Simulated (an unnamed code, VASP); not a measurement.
**Cs4I: VASP beside the unnamed code**

```
Cs I
1.0
     7.75485    0.00000    0.00000
     0.00000    7.75485    0.00000
     0.00000    0.00000    7.75485
Cs I
4 1
Cartesian
  3.8774 3.8774 3.8774
  3.8774 0.0000 0.0000
  0.0000 3.8774 0.0000
  0.0000 0.0000 3.8774
  0.0000 0.0000 0.0000
```

Alike in both runs: task single point; functional PBE; k mesh 6 × 6 × 6; occupations gaussian, width 0.1 eV; no spin polarisation.

|  | VASP | unnamed code |
| --- | --- | --- |
| version | VASP 6.6.1 | unnamed code |
| potentials or method | VASP PAW PBE potentials, release 64 (Cs_sv, I) | scalar-relativistic, plane waves, PAW |
| plane-wave cutoff (eV) | 520 | 420 |
| valence electrons in the cell | 43 | 53 |

```csv
,VASP,unnamed code,unnamed code less VASP
gap on the k mesh at the Fermi level (eV),none,none,-
pressure (GPa),0.1,0.1,0.00
```

A gap of «none» marks a metal or a gap that the smearing closes. VASP's potentials hold 43 valence electrons a cell and the unnamed code's 53, so a difference there can come from the potentials and not from the codes.

Neither program's run includes spin-orbit coupling.

Cost of the runs:

- unnamed code: 22 s of wall time on 1 thread of an Intel Xeon Platinum 8259CL (Skylake/Cascade Lake), started by `dft run input.yaml --threads 1 --pin off --max-ram 2048MiB --backend cpu --events-out ev --progress --plain --runs-dir out`.

Each run was timed once on a host shared with other jobs, which can slow it. A run may also have computed things that aren't shown. The unnamed code was a development build.
